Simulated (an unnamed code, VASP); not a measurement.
## KMgF3: VASP beside the unnamed code

```
CELL_PARAMETERS angstrom
3.98367 0.00000 0.00000
0.00000 3.98367 0.00000
0.00000 0.00000 3.98367
ATOMIC_POSITIONS crystal
K 0.50000 0.50000 0.50000
Mg 0.00000 0.00000 0.00000
F 0.50000 0.00000 0.00000
F 0.00000 0.50000 0.00000
F 0.00000 0.00000 0.50000
```

Alike in both runs: task relaxation of the atoms; functional r2SCAN; k mesh 8 × 8 × 8; occupations fermi-dirac, width 0.02 eV; no spin polarisation.

|  | VASP | unnamed code |
| --- | --- | --- |
| version | VASP 6.6.1 | unnamed code |
| potentials or method | VASP PAW PBE potentials, release 64 (K_sv, Mg, F) | PAW plane waves |
| plane-wave cutoff (eV) | 520 | 500 |
| valence electrons in the cell | 32 | 40 |

```tsv
	VASP	unnamed code	unnamed code less VASP
gap on the k mesh at the Fermi level, each at its own relaxed structure (eV)	8.26	8.29	+0.028
```

VASP's potentials were made for PBE, not for r2SCAN. VASP's potentials hold 32 valence electrons a cell and the unnamed code's 40, so a difference there can come from the potentials and not from the codes. The unnamed code's warnings: stress scf threshold loose.

Noted on VASP's run: the relaxation stopped at its first step, so nothing moved.

Cost of the runs:

|  | VASP | unnamed code |
| --- | --- | --- |
| wall time | not given | 9 s |
| run on | 1 core | 2 threads |
| processor | Intel Xeon 8259CL | Arm Neoverse V2 |
| launch command | `mpirun -np 1 vasp_std > vasp.out` | `dft run input.yaml --threads 2 --pin off --max-ram 5632MiB --backend cpu --events-out ev --progress --plain --runs-dir out` |

Each run was timed once on a shared host, so it is rough. The unnamed code's time covers its whole relaxation. The unnamed code was a development build.
